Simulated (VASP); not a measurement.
Here is a VASP 6.6.1 calculation.

INCAR

```
PREC = Accurate ; ENCUT = 520
EDIFF = 1E-6 ; ISMEAR = 0
SIGMA = 0.1 ; LREAL = False
LASPH = True ; NELM = 80
ALGO = Fast ; ISIF = 2
LWAVE = False ; LCHARG = False
GGA = PE ; NBANDS = 26
```

File KPOINTS:

```
regular mesh
0
Gamma
  10 10 10
```

File POSCAR:

```
Sr3Re
1.0
    5.0616871940      0.0000000000      0.0000000000
    0.0000000000      5.0616871940      0.0000000000
    0.0000000000      0.0000000000      5.0616871940
Sr Re
3 1
Direct
    0.0000000000      0.5000000000      0.5000000000
    0.5000000000      0.0000000000      0.5000000000
    0.5000000000      0.5000000000      0.0000000000
    0.0000000000      0.0000000000      0.0000000000
```

Potentials or basis: VASP PAW PBE potentials, release 64 (Sr_sv, Re).

Command:

```console
$ cat potpaw_PBE.64/Sr_sv/POTCAR potpaw_PBE.64/Re/POTCAR > POTCAR
$ mpirun -np 1 vasp_std > vasp.out
```

Q: Predict the band gap on the k mesh.

A: Zero (an odd number of electrons rules out a gap without spin polarisation).

Q: Estimate the pressure.

A: 0.1 GPa.

Caveat: spin-orbit coupling is left out, which moves the levels of the heavy elements.

Timing: the PBE single point behind this (4 atoms in its input) took 4.1 min of wall time on one MPI rank of Intel Xeon 6975P-C (Granite Rapids). The host was shared with other jobs, which can slow a run.
